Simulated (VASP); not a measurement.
A run of VASP 6.6.1 is set up as follows.

The input INCAR:

```
PREC = Accurate
ENCUT = 450
EDIFF = 1E-7
ISMEAR = -1
SIGMA = 0.05
LREAL = F
LASPH = T
NELM = 120
ALGO = Normal
ISIF = 2
LWAVE = F
LCHARG = F
GGA = PS
IBRION = 2
NSW = 100
EDIFFG = -0.03
GGA_COMPAT = F
NELMIN = 4
NELMDL = -8
```

File KPOINTS:

```
Automatic mesh
0
Gamma
  9 9 1
```

The input POSCAR:

```
SiS2
1.0
    3.4601420000      0.0000000000      0.0000000000
   -1.7300710000      2.9965700000      0.0000000000
    0.0000000000      0.0000000000     18.0000000000
Si S
1 2
Direct
    0.0000000000      0.0000000000      0.5000000000
    0.3333330000      0.6666670000      0.5734100000
    0.6666670000      0.3333330000      0.4265900000
```

Potentials or basis: VASP PAW PBE potentials, release 64 (Si, S).

Run with:

```bash
$ cat potpaw_PBE.64/Si/POTCAR potpaw_PBE.64/S/POTCAR > POTCAR
$ mpirun -np 1 vasp_std > vasp.out
```

Task: Estimate the energy gained by relaxing.

Result: 10.3 meV/atom.

Task: Predict the band gap on the k mesh.

Result: 1.51 eV (least direct gap 1.93 eV).

Forces in eV/Å, atoms in the order of the input:
```
Si   0.000  0.000  0.000
S    0.000  0.000  0.002
S    0.000  0.000 -0.002
```

Caveat: there is no dipole correction, which matters where the two faces differ; the PAW data sets were made with another functional, which shifts forces and pressure a little.

Run time: the PBEsol relaxation behind this (3 atoms in its input) took 63 s (wall time) on one MPI rank of Intel Xeon (Emerald Rapids). The host was shared with other jobs, which can slow a run.
